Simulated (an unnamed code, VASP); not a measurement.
# Ga8N7: VASP beside the unnamed code

```
Ga N
1.0
    -3.18569   -0.00941   -5.15628
    -3.18557    0.00793    5.15621
     3.18691    5.50501    0.00925
Ga N
8 7
Direct
  0.16827 0.16651 0.33587
  0.65704 0.67273 0.33079
  0.16737 0.16589 0.83392
  0.66686 0.66531 0.83399
  0.09139 0.58594 0.17132
  0.58393 0.07832 0.17087
  0.08196 0.58382 0.66708
  0.58102 0.07523 0.65774
  0.97945 0.35439 0.33523
  0.47776 0.85445 0.83368
  0.97809 0.35488 0.83398
  0.89697 0.77235 0.16940
  0.39582 0.27124 0.16935
  0.89093 0.77239 0.66472
  0.39670 0.27054 0.66851
```

Alike in both runs: task single point; functional PBEsol; k mesh 7 × 7 × 6; occupations gaussian, width 0.1 eV; no spin polarisation.

|  | VASP | unnamed code |
| --- | --- | --- |
| version | VASP 6.6.1 | unnamed code |
| potentials or method | VASP PAW PBE potentials, release 64 (Ga_d, N) | scalar-relativistic, plane waves, PAW |
| plane-wave cutoff (eV) | 520 | 420 |
| valence electrons in the cell | 139 | 139 |

|  | VASP | unnamed code | unnamed code less VASP |
| --- | --- | --- | --- |
| gap on the k mesh at the Fermi level (eV) | none | none | - |
| pressure (GPa) | -0.5 | -0.3 | +0.17 |
| traceless stress, the component that is largest in VASP (GPa) | 0.22 | 0.21 | -0.010 |
| rms of the force components (eV/Å) | 0.040 | 0.042 | +0.0023 |

VASP's potentials were made for PBE, not for PBEsol. Atom by atom the forces differ by 0.005 eV/Å (rms over components). A gap of «none» marks a metal or a gap that the smearing closes. The functional is the same, so the differences come from potentials, cutoffs and numerics.

How long it took:

|  | VASP | unnamed code |
| --- | --- | --- |
| wall time | not given | 77 s |
| run on | 4 cores (one MPI rank each) | 4 threads |
| processor | virtual AMD Turin | Intel Xeon Platinum 8375C (Ice Lake) |
| launch command | `mpirun -np 4 vasp_std > vasp.out` | `dft run input.yaml --threads 4 --pin off --max-ram 9216MiB --backend cpu --events-out ev --progress --plain --runs-dir out` |

Each time is that of a single run on a host shared with other jobs, which can slow it. A run may also have computed things that aren't shown. The unnamed code was a development build. These times show the scale of the cost.
